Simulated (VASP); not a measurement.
A run of VASP 6.6.1:

The input INCAR:

```
SYSTEM = Sc3Nb
  PREC = Accurate
  ENCUT = 520
  EDIFF = 1E-7
  ISMEAR = -1
  SIGMA = 0.05
  LREAL = .FALSE.
  LASPH = .TRUE.
  NELM = 80
  ALGO = Normal
  ISIF = 2
  LWAVE = .FALSE.
  LCHARG = .FALSE.
  GGA = PS
  NBANDS = 31
```

KPOINTS

```
Automatic mesh
0
G
  7 7 7
  0 0 0
```

File POSCAR:

```
Sc3Nb
1.0
   -2.2295380000      2.2295380000      4.4550530000
    2.2295380000     -2.2295380000      4.4550530000
    2.2295380000      2.2295380000     -4.4550530000
Sc Nb
3 1
Direct
    0.7500000000      0.2500000000      0.5000000000
    0.2500000000      0.7500000000      0.5000000000
    0.5000000000      0.5000000000      0.0000000000
    0.0000000000      0.0000000000      0.0000000000
```

Potentials or basis: VASP PAW PBE potentials, release 64 (Sc_sv, Nb_sv).

Command:

```sh
$ cat potpaw_PBE.64/Sc_sv/POTCAR potpaw_PBE.64/Nb_sv/POTCAR > POTCAR
$ mpirun -np 1 vasp_std > vasp.out
```

Hardware: 1 thread of Intel(R) Xeon(R) Platinum 8488C (Sapphire Rapids), on a shared host.

Problem. How long does it take, and how much memory?

Solution. It took 2.4 min on 1 thread of Intel(R) Xeon(R) Platinum 8488C (Sapphire Rapids) (shared host), peak memory 0.29 GiB. Counts: scf iterations 16, k points 40.
